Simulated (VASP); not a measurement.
# La2O3 (P-62m) in VASP: notebook

La2O3 is run at these levels: PBEsol; tasks: relaxation of cell and atoms.

All numbers are computed with VASP 6.6.1; they aren't measurements. Logs are shortened: lines on timing, memory, paths and dates and some standing lists are left out, and cuts for length are marked.

## Step 1: The cell of the first run

Symmetry: P-62m, No. 189, hexagonal system. Conventional cell: a = 6.267 Å, b = 6.267 Å, c = 3.300 Å, α = 90.00°, β = 90.00°, γ = 120.00°. Within 3.3 Å of La (site symmetry -6) lie 6 O at 2.45 Å and 2 La at 3.30 Å. O (site symmetry m2m) has 4 La at 2.45 Å and 6 O at 3.13 to 3.30 Å within 3.3 Å.

## Step 2: Relaxation of cell and atoms, PBEsol, target pressure 6 GPa, at which the enthalpy is minimised

Input file INCAR:

```
PREC = Accurate
ENCUT = 600
EDIFF = 1E-6
ISMEAR = 0
SIGMA = 0.01
LREAL = False
LASPH = True
NELM = 60
ALGO = Normal
ISIF = 3
LWAVE = False
LCHARG = False
GGA = PS
IBRION = 2
NSW = 80
EDIFFG = -0.02
PSTRESS = 60.0
```

Input file KPOINTS:

```
Automatic mesh
0
Gamma
  3 3 6
```

Input file POSCAR:

```
La2O3
1.0
    6.2667802800      0.0000000000      0.0000000000
   -3.1333901400      5.4271909200      0.0000000000
    0.0000000000      0.0000000000      3.2997660000
La O
2 3
Direct
    0.3333333300      0.6666666700      0.5000000000
    0.6666666700      0.3333333300      0.5000000000
    0.4919860000      0.4919860000      0.0000000000
    0.0000000000      0.5080140000      0.0000000000
    0.5080140000      0.0000000000      0.0000000000
```

Potentials or basis: VASP PAW PBE potentials, release 64 (La, O).

On the command line:

```console
$ cat potpaw_PBE.64/La/POTCAR potpaw_PBE.64/O/POTCAR > POTCAR
$ mpirun -np 1 vasp_std > vasp.out
```

OUTCAR:

```text
PREC = Accurate
   ENCUT = 600
   EDIFF = 1E-6
   ISMEAR = 0
   LREAL = False
   LASPH = True
   NELM = 60
   ISIF = 3
   GGA = PS
   IBRION = 2
   NSW = 80
   EDIFFG = -0.02
   PSTRESS = 60.0

 ion  position               nearest neighbor table
   1  0.333  0.667  0.500-   4 2.45   4 2.45   5 2.45   5 2.45   3 2.45   3 2.45   2 3.62   2 3.62
                             2 3.62
   2  0.667  0.333  0.500-   5 2.45   5 2.45   4 2.45   4 2.45   3 2.45   3 2.45   1 3.62   1 3.62
                             1 3.62
   3  0.492  0.492  0.000-   1 2.45   1 2.45   2 2.45   2 2.45
   4  0.000  0.508  0.000-   1 2.45   1 2.45   2 2.45   2 2.45
   5  0.508  0.000  0.000-   2 2.45   2 2.45   1 2.45   1 2.45

  LATTYP: Found a hexagonal cell.
 ALAT       =     6.2667802800
 C/A-ratio  =     0.5265488580

  Lattice vectors:

 A1 = (   6.2667802800,   0.0000000000,   0.0000000000)
 A2 = (  -3.1333901400,   5.4271909200,   0.0000000000)
 A3 = (   0.0000000000,   0.0000000000,   3.2997660000)

Analysis of symmetry for initial positions (statically):
=====================================================================
 Subroutine PRICEL returns:
 Original cell was already a primitive cell.

 Routine SETGRP: Setting up the symmetry group for a
 hexagonal supercell.

 Subroutine GETGRP returns: Found 12 space group operations
 (whereof 12 operations were pure point group operations)
 out of a pool of 24 trial point group operations.

The static configuration has the point symmetry D_3h.

Analysis of symmetry for dynamics (positions and initial velocities):
=====================================================================
 Subroutine PRICEL returns:
 Original cell was already a primitive cell.

 Routine SETGRP: Setting up the symmetry group for a
 hexagonal supercell.

 Subroutine GETGRP returns: Found 12 space group operations
 (whereof 12 operations were pure point group operations)
 out of a pool of 24 trial point group operations.

The dynamic configuration has the point symmetry D_3h.

 Subroutine INISYM returns: Found 12 space group operations
 (whereof 12 operations are pure point group operations),
 and found     1 'primitive' translations

----------------------------------------------------------------------------------------

                                     Primitive cell

  volume of cell :     112.2284

  direct lattice vectors                    reciprocal lattice vectors
     6.266780280  0.000000000  0.000000000     0.159571575  0.092128692  0.000000000
    -3.133390140  5.427190920  0.000000000     0.000000000  0.184257384  0.000000000
     0.000000000  0.000000000  3.299766000     0.000000000  0.000000000  0.303051792

  length of vectors
     6.266780280  6.266780278  3.299766000     0.184257384  0.184257384  0.303051792

  position of ions in fractional coordinates (direct lattice)
     0.333333330  0.666666670  0.500000000
     0.666666670  0.333333330  0.500000000
     0.491986000  0.491986000  0.000000000
     0.000000000  0.508014000  0.000000000
     0.508014000  0.000000000  0.000000000

  ion indices of the primitive-cell ions
   primitive index   ion index
                 1           1
                 2           2
                 3           3
                 4           4
                 5           5

----------------------------------------------------------------------------------------

 KPOINTS: Automatic mesh

Automatic generation of k-mesh.
 Grid dimensions read from file:
 generate k-points for:    3    3    6

 Generating k-lattice:

  Cartesian coordinates                     Fractional coordinates (reciprocal lattice)
     0.053190525  0.030709564  0.000000000     0.333333333  0.000000000  0.000000000
     0.000000000  0.061419128  0.000000000     0.000000000  0.333333333  0.000000000
     0.000000000  0.000000000  0.050508632     0.000000000  0.000000000  0.166666667

  Length of vectors
     0.061419128  0.061419128  0.050508632

  Shift w.r.t. Gamma in fractional coordinates (k-lattice)
     0.000000000  0.000000000  0.000000000

 Subroutine IBZKPT returns following result:
 ===========================================

 Found     12 irreducible k-points:

 Following reciprocal coordinates:
            Coordinates               Weight
  0.000000  0.000000  0.000000      1.000000
  0.333333  0.000000  0.000000      6.000000
  0.333333  0.333333  0.000000      2.000000
  0.000000  0.000000  0.166667      2.000000
  0.333333  0.000000  0.166667     12.000000
  0.333333  0.333333  0.166667      4.000000
  0.000000  0.000000  0.333333      2.000000
  0.333333  0.000000  0.333333     12.000000
  0.333333  0.333333  0.333333      4.000000
  0.000000  0.000000  0.500000      1.000000
  0.333333  0.000000  0.500000      6.000000
  0.333333  0.333333  0.500000      2.000000
   k-points           NKPTS =     12   k-points in BZ     NKDIM =     12   number of bands    NBANDS=     24
   number of dos      NEDOS =    301   number of ions     NIONS =      5
   total plane-waves  NPLWV =  70000
   dimension x,y,z NGX =    50 NGY =   50 NGZ =   28
   dimension x,y,z NGXF=   100 NGYF=  100 NGZF=   56
   ions per type =               2   3
   NGX,Y,Z   is equivalent  to a cutoff of  13.26, 13.26, 14.11 a.u.
   NGXF,Y,Z  is equivalent  to a cutoff of  26.53, 26.53, 28.21 a.u.
 SYSTEM =  unknown system
   PREC   = accura    normal or accurate (medium, high low for compatibility)
   ISTART =      0    job   : 0-new  1-cont  2-samecut
   ICHARG =      2    charge: 1-file 2-atom 10-const
   ISPIN  =      1    spin polarized calculation?
   LNONCOLLINEAR =      F non collinear calculations
   LSORBIT =      F    spin-orbit coupling
   LASPH  =      T    aspherical Exc in radial PAW
   ENCUT  =  600.0 eV  44.10 Ry    6.64 a.u.  12.52 12.52  6.59*2*pi/ulx,y,z
   NELM   =     60;   NELMIN=  2; NELMDL= -5     # of ELM steps
   EDIFF  = 0.1E-05   stopping-criterion for ELM
   LREAL  =      F    real-space projection
   EDIFFG = -.2E-01   stopping-criterion for IOM
   NSW    =     80    number of steps for IOM
   IBRION =      2    ionic relax: 0-MD 1-quasi-New 2-CG
   NFREE  =      1    steps in history (QN), initial steepest desc. (CG)
   ISIF   =      3    stress and relaxation
   ISYM   =      2    0-nonsym 1-usesym 2-fastsym
   POTIM  = 0.5000    time-step for ionic-motion
   TEBEG  =    0.0;   TEEND  =   0.0 temperature during run
   PSTRESS=   60.0 pullay stress
   NELECT =      40.0000    total number of electrons
   NUPDOWN=      -1.0000    fix difference up-down
   EMIN   =  10.00;   EMAX   =-10.00  energy-range for DOS
   EFERMI =   0.00;   METHOD = LEGACY
   ISMEAR =     0;   SIGMA  =   0.01  broadening in eV -4-tet -1-fermi 0-gaus
   EFERMI_NEDOS =   21; number of points for ismear=-14 and -15
   IALGO  =     38    algorithm
   IMIX   =      4    mixing-type and parameters
     AMIX     =   0.40;   BMIX     =  1.00
     AMIX_MAG =   1.60;   BMIX_MAG =  1.00
  volume/ion in A,a.u.               =      22.45       151.47
  Fermi-wavevector in a.u.,A,eV,Ry     =   1.160719  2.193442 18.330716  1.347270
  Thomas-Fermi vector in A             =   2.297299
   LORBIT       =      0    0 simple, 1 ext, 2 COOP (PROOUT), +10 PAW based schemes
   GGA     = PS    functional components
   LHFCALC =     F    Hartree Fock is set to
   AEXX    =    0.0000 exact exchange contribution
   IVDW    =     0    specifies the selected vdW correction
   LEPSILON=     F    determine dielectric tensor
   LRPA    =     F    only Hartree local field effects (RPA)
 conjugate gradient relaxation of ions
 non-spin polarized calculation
 Gauss-broadening in eV      SIGMA  =   0.01
  energy-cutoff  :      600.00
  volume of cell :      112.23
 maximum number of plane-waves:      3781
 NGX is ok and might be reduce to    50

--------------------------------------- Ionic step        1  -------------------------------------------

 number of electron      40.0000012 magnetization

 Free energy of the ion-electron system (eV)
  ---------------------------------------------------
  ext. energy  EPLUGINS =         0.00000000
  ---------------------------------------------------
  free energy    TOTEN  =       -42.44716032 eV

  energy without entropy =      -42.44716032  energy(sigma->0) =      -42.44716032

------------------------ aborting loop because EDIFF is reached ----------------------------------------

  FORCE on cell =-STRESS in cart. coord.  units (eV):
  Direction    XX          YY          ZZ          XY          YZ          ZX
  --------------------------------------------------------------------------------------
  -------------------------------------------------------------------------------------
  Total        0.0016053      0.0016053     -2.6916971      0.0000000      0.0000000      0.0000000
  in kB        0.0229167      0.0229167    -38.4267850      0.0000000      0.0000000      0.0000000
  external PRESSURE =     -72.7936505 kB  Pullay stress =      60.0000000 kB
[... 102 lines left out ...]
  FREE ENERGIE OF THE ION-ELECTRON SYSTEM (eV)
  ---------------------------------------------------
  free  energy   TOTEN  =       -42.3741325598 eV

  energy  without entropy=      -42.3741325598  energy(sigma->0) =      -42.37413256

  enthalpy is  TOTEN    =       -38.4128662021 eV   P V=        3.9612663577

[... ionic steps 4 to 9 ...]

--------------------------------------- Ionic step       10  -------------------------------------------

 number of electron      39.9999998 magnetization

------------------------ aborting loop because EDIFF is reached ----------------------------------------

  FORCE on cell =-STRESS in cart. coord.  units (eV):
  Direction    XX          YY          ZZ          XY          YZ          ZX
  --------------------------------------------------------------------------------------
  -------------------------------------------------------------------------------------
  Total        3.9228425      3.9228425      3.8984491      0.0000000      0.0000000      0.0000000
  in kB       59.7951337     59.7951337     59.4233084      0.0000000      0.0000000      0.0000000
  external PRESSURE =      -0.3288081 kB  Pullay stress =      60.0000000 kB
[... 67 lines left out ...]
  enthalpy is  TOTEN    =       -38.4172515239 eV   P V=        3.9376999996

--------------------------------------- Ionic step       12  -------------------------------------------

 number of electron      40.0000000 magnetization

 Free energy of the ion-electron system (eV)
  ---------------------------------------------------
  ext. energy  EPLUGINS =         0.00000000
  ---------------------------------------------------
  free energy    TOTEN  =       -42.35812542 eV

  energy without entropy =      -42.35812542  energy(sigma->0) =      -42.35812542

 E-fermi :   4.1326     XC(G=0):  -8.7445

 val. band max:        4.0765148279   @ k =   0.0000   0.0000   0.5000
 cond. band min:       5.1610239058   @ k =   0.0000   0.0000   0.0000
 fundamental gap:      1.0845090779
 Fermi energy:         4.1325932859

 k-point     1 :       0.0000    0.0000    0.0000
  band No.  band energies     occupation
      1     -26.5391      2.00000
      2     -26.2340      2.00000
      3     -13.9874      2.00000
      4     -13.9874      2.00000
      5     -12.0771      2.00000
      6     -10.0612      2.00000
[... 345 lines left out ...]
  FREE ENERGIE OF THE ION-ELECTRON SYSTEM (eV)
  ---------------------------------------------------
  free  energy   TOTEN  =       -42.3581254223 eV

  energy  without entropy=      -42.3581254223  energy(sigma->0) =      -42.35812542

  enthalpy is  TOTEN    =       -38.4175922110 eV   P V=        3.9405332113

 reached required accuracy - stopping structural energy minimisation
```

Run time: 3.5 min. Hardware: 1 thread of Intel Xeon 6975P-C (Granite Rapids), shared host; peak memory 0.29 GiB.

Results:

| Property | Result |
| --- | --- |
| Free energy | -42.3581 eV |
| Relaxed volume | 21.04 Å³/atom |
| Relaxed cell | a = 6.138 Å, b = 6.138 Å, c = 3.225 Å, α = 90.00°, β = 90.00°, γ = 120.00° |
| Space group after relaxing (to 0.1 Å) | P6/mmm (No. 191) |
| Energy change on relaxing (the run minimises the enthalpy) | +17.8 meV/atom |
| Ionic steps | 12 |
| Pressure after relaxing | 5.9 GPa |
| Largest force after relaxing | 0.018 eV/Å |
| Band gap on the k mesh | 1.08 eV (least direct gap 1.81 eV) |

Forces in eV/Å, atoms in the order of the input:
```
La   0.000  0.000  0.000
La   0.000  0.000  0.000
O    0.009  0.016  0.000
O    0.009 -0.016  0.000
O   -0.018  0.000  0.000
```

Step by step:
| step | energy change (eV) | largest force (eV/Å) | pressure (GPa) | volume (Å³) |
| --- | --- | --- | --- | --- |
| 1 | 0.0000 | 0.0617 | -1.28 | 112.23 |
| 2 | 0.8385 | 0.0338 | 20.35 | 96.44 |
| 3 | 0.0730 | 0.0295 | 5.60 | 105.78 |
| 4 | 0.0789 | 0.0286 | 5.79 | 105.62 |
| 5 | 0.0838 | 0.0278 | 5.95 | 105.49 |
| 6 | 0.0974 | 0.0242 | 6.15 | 105.02 |
| 7 | 0.1007 | 0.0235 | 6.18 | 104.93 |
| 8 | 0.0887 | 0.0247 | 5.78 | 105.25 |
| 9 | 0.0944 | 0.0240 | 5.97 | 105.10 |
| 10 | 0.0939 | 0.0235 | 5.97 | 105.11 |
| 11 | 0.0922 | 0.0220 | 5.96 | 105.15 |
| 12 | 0.0890 | 0.0180 | 5.93 | 105.22 |

Final structure:
```
La O
1.0
     6.13791    0.00000    0.00000
    -3.06895    5.31558    0.00000
     0.00000    0.00000    3.22510
La O
2 3
Cartesian
  0.0000 3.5437 1.6125
  3.0690 1.7719 1.6125
  1.5173 2.6281 0.0000
  4.5863 2.6875 0.0000
  3.1032 0.0000 0.0000
```

Levels at points of the mesh, in eV from the valence-band top:
| k point | band 18 | band 19 | band 20 | band 21 | band 22 | band 23 |
| --- | --- | --- | --- | --- | --- | --- |
| (0.00, 0.00, 0.00) | -1.32 | -1.15 | -0.73 | 1.08 | 3.29 | 3.90 |
| (0.00, 0.00, 0.50) | -1.66 | -0.72 | 0.00 | 4.26 | 4.26 | 4.27 |

Caveat: the cell is relaxed towards a set pressure, so the run minimises the enthalpy, not the energy; the PAW data sets were made with another functional, which shifts forces and pressure a little; spin-orbit coupling is left out, which moves the levels of the heavy elements. A k mesh can miss the band edges.

## Step 3: Relaxation of cell and atoms, PBEsol, target pressure 8 GPa, at which the enthalpy is minimised

Input file INCAR:

```
  PREC = Accurate
  ENCUT = 600
  EDIFF = 1E-6
  ISMEAR = 0
  SIGMA = 0.01
  LREAL = False
  LASPH = True
  NELM = 80
  ALGO = Normal
  ISIF = 3
  LWAVE = False
  LCHARG = False
  GGA = PS
  IBRION = 2
  NSW = 80
  EDIFFG = -0.02
  PSTRESS = 80.0
```

KPOINTS is that of step 2.

POSCAR is that of step 2.

Potentials or basis: VASP PAW PBE potentials, release 64 (La, O).

On the command line:

```console
$ cat potpaw_PBE.64/La/POTCAR potpaw_PBE.64/O/POTCAR > POTCAR
$ mpirun -np 1 vasp_std > vasp.out
```

Run time: 3.2 min. Hardware: 1 thread of Intel Xeon 6975P-C (Granite Rapids), shared host; peak memory 0.29 GiB.

The run converged. Its results:

```
Free energy                                                : -42.2720 eV
Relaxed volume                                             : 20.65 Å³/atom
Relaxed cell                                               : a = 6.083 Å, b = 6.083 Å, c = 3.222 Å, α = 90.00°, β = 90.00°, γ = 120.00°
Space group after relaxing (to 0.1 Å)                      : P6/mmm (No. 191)
Energy change on relaxing (the run minimises the enthalpy) : +35.0 meV/atom
Ionic steps                                                : 9
Pressure after relaxing                                    : 8.0 GPa
Largest force after relaxing                               : 0.014 eV/Å
Band gap on the k mesh                                     : 0.99 eV (least direct gap 1.77 eV)
```

Forces in eV/Å, atoms in the order of the input:
```
La   0.000  0.000  0.000
La   0.000  0.000  0.000
O    0.007  0.012  0.000
O    0.007 -0.012  0.000
O   -0.014  0.000  0.000
```

The path:
| step | energy change (eV) | largest force (eV/Å) | pressure (GPa) | volume (Å³) |
| --- | --- | --- | --- | --- |
| 1 | 0.0000 | 0.0617 | -1.28 | 112.23 |
| 2 | 1.4570 | 0.0703 | 28.69 | 92.39 |
| 3 | 0.1322 | 0.0211 | 7.37 | 104.31 |
| 4 | 0.1450 | 0.0196 | 7.72 | 104.04 |
| 5 | 0.1531 | 0.0186 | 7.92 | 103.88 |
| 6 | 0.1769 | 0.0139 | 8.17 | 103.22 |
| 7 | 0.1836 | 0.0128 | 8.21 | 103.08 |
| 8 | 0.1648 | 0.0150 | 7.71 | 103.46 |
| 9 | 0.1752 | 0.0138 | 7.99 | 103.25 |

Final structure:
```yaml
crystal:
  lattice:
    - [6.08253, 0.00000, 0.00000]
    - [-3.04126, 5.26762, 0.00000]
    - [0.00000, 0.00000, 3.22235]
  atoms:
    - { symbol: La, position: [0.33333, 0.66667, 0.50000] }
    - { symbol: La, position: [0.66667, 0.33333, 0.50000] }
    - { symbol: O, position: [0.49237, 0.49237, 0.00000] }
    - { symbol: O, position: [0.00000, 0.50763, 0.00000] }
    - { symbol: O, position: [0.50763, 0.00000, 0.00000] }
```

Levels at points of the mesh, in eV from the valence-band top:
```csv
k point,band 17,band 18,band 19,band 20,band 21,band 22,band 23,band 24
"(0.00, 0.00, 0.00)",-1.39,-1.39,-1.24,-0.78,0.99,3.24,3.88,3.88
"(0.00, 0.00, 0.50)",-1.76,-1.76,-0.80,0.00,4.20,4.20,4.21,4.37
```

Caveat: the cell is relaxed towards a set pressure, so the run minimises the enthalpy, not the energy; the PAW data sets were made with another functional, which shifts forces and pressure a little; spin-orbit coupling is left out, which moves the levels of the heavy elements.
